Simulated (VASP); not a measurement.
Crystal: ScZn.

```
Sc Zn
1.0
     3.35179    0.00000    0.00000
     0.00000    3.35179    0.00000
     0.00000    0.00000    3.35179
Sc Zn
1 1
Direct
  0.00000 0.00000 0.00000
  0.50000 0.50000 0.50000
```

- Program: VASP 6.6.1
- Task: relaxation of cell and atoms
- Functional: LDA
- Potentials or basis: VASP PAW LDA potentials, release 64 (Sc_sv, Zn)
- Cutoff: 500 eV
- k mesh: 12 × 12 × 12
- Occupations: gaussian, width 0.1 eV
- Spin: no spin polarisation

At the start: pressure -6.3 GPa; volume 18.83 Å³/atom.

How do energy, volume and symmetry change on relaxing?

Over 3 steps the energy falls by 31.5 meV/atom and the volume is 17.34 Å³/atom (-7.9 %); space group Pm-3m (No. 221, to 0.1 Å) before and after.

The path:
| step | energy change (eV) | largest force (eV/Å) | pressure (GPa) | volume (Å³) |
| --- | --- | --- | --- | --- |
| 1 | 0.0000 | 0.0000 | -6.32 | 37.66 |
| 2 | -0.0554 | 0.0000 | 2.66 | 33.75 |
| 3 | -0.0629 | 0.0000 | -0.01 | 34.68 |

Final structure:
```
CELL_PARAMETERS angstrom
3.26116 0.00000 0.00000
0.00000 3.26116 0.00000
0.00000 0.00000 3.26116
ATOMIC_POSITIONS crystal
Sc 0.00000 0.00000 0.00000
Zn 0.50000 0.50000 0.50000
```

Time and hardware: the LDA cell relaxation behind this (2 atoms in its input) took 91 s (wall time) on one MPI rank of Intel Xeon 8481C. Command: `mpirun -np 1 vasp_std > vasp.out`. The host was shared, so the time is rough.
